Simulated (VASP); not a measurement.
Write the native input for VASP 6.6.1 that does the following.

| Item | Value |
| --- | --- |
| Task | single point |
| Functional | PBE |
| Potentials or basis | VASP PAW PBE potentials, release 64 (Hf_pv, Si) |
| Cutoff | 520 eV |
| k mesh | 12 × 12 × 12 |
| Occupations | gaussian, width 0.1 eV |
| Spin | no spin polarisation |
| Dipole correction | no |
| Further INCAR settings | ALGO = Normal; EDIFF = 1e-06; NBANDS = 24 |

The structure of Hf2Si3 lies in POSCAR:

```
Hf2Si3
1.0
    2.0895116093      1.2063800901      5.7222372558
   -2.0895116093      1.2063800901      5.7222372558
    0.0000000000     -2.4127601802      5.7222372558
Hf Si
2 3
Direct
    0.4078955941      0.4078955941      0.4078955941
    0.5921044059      0.5921044059      0.5921044059
    0.0000000000      0.0000000000      0.0000000000
    0.1628918968      0.1628918968      0.1628918968
    0.8371081032      0.8371081032      0.8371081032
```

These files were run (other wordings do the same):

INCAR

```
ALGO = Normal
EDIFF = 1E-6
ENCUT = 520
GGA = PE
ISIF = 2
ISMEAR = 0
LASPH = True
LCHARG = False
LREAL = False
LWAVE = False
NBANDS = 24
NELM = 60
PREC = Accurate
SIGMA = 0.1
```

KPOINTS

```
k-points
0
Gamma
  12 12 12
```

Potentials or basis: VASP PAW PBE potentials, release 64 (Hf_pv, Si).

Launch:

```bash
$ cat potpaw_PBE.64/Hf_pv/POTCAR potpaw_PBE.64/Si/POTCAR > POTCAR
$ mpirun -np 1 vasp_std > vasp.out
```

Results of the run:

- Pressure: -0.3 GPa
- Largest force: 0.014 eV/Å
- Band gap on the k mesh: zero (bands 16 and 17 overlap by 2.21 eV)

Caveat: spin-orbit coupling is left out, which moves the levels of the heavy elements.

Run time: 4.6 min on 1 thread of Intel(R) Xeon(R) 6975P-C (Granite Rapids), with other jobs on the host, peak memory 0.56 GiB.
